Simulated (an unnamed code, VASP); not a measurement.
HfGa2As2: VASP beside the unnamed code

```
Hf Ga As
1.0
     4.16614    0.00000    0.00000
    -2.08307    3.60798    0.00000
     0.00000    0.00000    7.01875
Hf Ga As
1 2 2
Cartesian
  0.0000 0.0000 0.0000
  2.0831 1.2027 2.5794
  0.0000 2.4053 4.4393
  2.0831 1.2027 5.1451
  0.0000 2.4053 1.8736
```

Change from the starting cell: species swapped into the EuZn2As2 type (P-3m1, No. 164).

Alike in both runs: task relaxation of cell and atoms; functional PBE; k mesh 6 × 6 × 4; occupations gaussian, width 0.1 eV; no spin polarisation.

```csv
,VASP,unnamed code
version,VASP 6.6.1,unnamed code
potentials or method,"VASP PAW PBE potentials, release 64 (Hf_pv, Ga_d, As)","scalar-relativistic, plane waves, PAW"
plane-wave cutoff (eV),600,420
valence electrons in the cell,46,82
```

|  | VASP | unnamed code | unnamed code less VASP |
| --- | --- | --- | --- |
| gap on the k mesh at the Fermi level, each at its own relaxed structure (eV) | none | none | - |
| relaxed volume (Å³/atom) | 21.90 | 21.90 | 0.000 |
| relaxed length of the cell vector where the two differ most in proportion (Å) | 8.839 | 8.851 | +0.0119 |

A gap of «none» marks a metal or a gap that the smearing closes. VASP's potentials hold 46 valence electrons a cell and the unnamed code's 82, so a difference there can come from the potentials and not from the codes.

Spin-orbit coupling is off throughout.

Run times:

|  | VASP | unnamed code |
| --- | --- | --- |
| wall time | not given | 53 s |
| run on | 1 core | 1 thread |
| processor | virtual AMD Turin | Intel Xeon 6975P-C (Granite Rapids) |
| launch command | `mpirun -np 1 vasp_std > vasp.out` | `dft run input.yaml --threads 1 --pin off --max-ram 2560MiB --backend cpu --events-out ev --progress --plain --runs-dir out` |

Each run was timed once on a host shared with other jobs, which can slow it. The unnamed code's time covers its whole relaxation, of 13 steps. The unnamed code was a development build. These times show the scale of the cost.
